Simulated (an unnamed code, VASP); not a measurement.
One calculation of Yb, two programs

POSCAR

```
Yb
1.0
    0.0000000000      2.4922780266      2.4922780266
    2.4922780266      0.0000000000      2.4922780266
    2.4922780266      2.4922780266      0.0000000000
Yb
1
Direct
    0.0000000000      0.0000000000      0.0000000000
```

The input INCAR.step1:

```
SYSTEM = Yb
ALGO = Normal
EDIFF = 1E-4
ENCUT = 520
GGA = PE
ISMEAR = -1
ISPIN = 2
LASPH = .True.
LCHARG = .False.
LMAXMIX = 6
LREAL = .False.
LWAVE = .True.
MAGMOM = 1
NBANDS = 22
NELM = 150
PREC = Accurate
SIGMA = 0.05
```

The input INCAR.step2:

```
SYSTEM = Yb
ALGO = Normal
EDIFF = 1E-6
ENCUT = 520
ISIF = 2
ISMEAR = -1
ISPIN = 2
ISTART = 1
LASPH = .True.
LCHARG = .False.
LMAXMIX = 6
LMIXTAU = .True.
LORBIT = 11
LREAL = .False.
LWAVE = .False.
MAGMOM = 1
METAGGA = R2SCAN
NBANDS = 22
NELM = 150
PREC = Accurate
SIGMA = 0.05
```

Contents of KPOINTS:

```
k-points
0
Gamma
  17 17 17
  0 0 0
```

Input for the unnamed code:

```yaml
crystal:
  lattice:
    - [0.0, 2.4922780833, 2.4922780833]
    - [2.4922780833, 0.0, 2.4922780833]
    - [2.4922780833, 2.4922780833, 0.0]
  atoms:
    - { symbol: Yb, position: [0.0, 0.0, 0.0], spin: 1.0 }
hamiltonian:
  xc: r2scan
  pseudopotentials:
    kind: paw
    paw:
      Yb: "pseudopotentials/Yb.paw"
basis:
  ecutwfc: 500
  fft_grid_basis: typed
kpoints:
  mp_grid: { grid: [17, 17, 17], shift: [0, 0, 0] }
magnetization:
  spin_polarized: true
scf:
  occupations: { method: fermi_dirac, width: 0.05 }
output:
  stress: true
```

Alike in both runs: task single point; functional r2SCAN; k mesh 17 × 17 × 17; occupations fermi-dirac, width 0.05 eV; collinear spin.

|  | VASP | unnamed code |
| --- | --- | --- |
| version | VASP 6.6.1 | unnamed code |
| potentials or method | VASP PAW PBE potentials, release 64 (Yb) | plane waves (500 eV) with PAW, scalar-relativistic |
| plane-wave cutoff (eV) | 520 | 500 |
| valence electrons in the cell | 24 | 24 |

```tsv
	VASP	unnamed code	unnamed code less VASP
pressure (GPa)	3.1	3.1	+0.06
net moment per atom (μB)	0.00	0.00	0.000
```

VASP's potentials were made for PBE, not for r2SCAN. The unnamed code's warnings: given moment on shells, seeded moment not kept, stability check not made.

Neither program's run includes spin-orbit coupling.
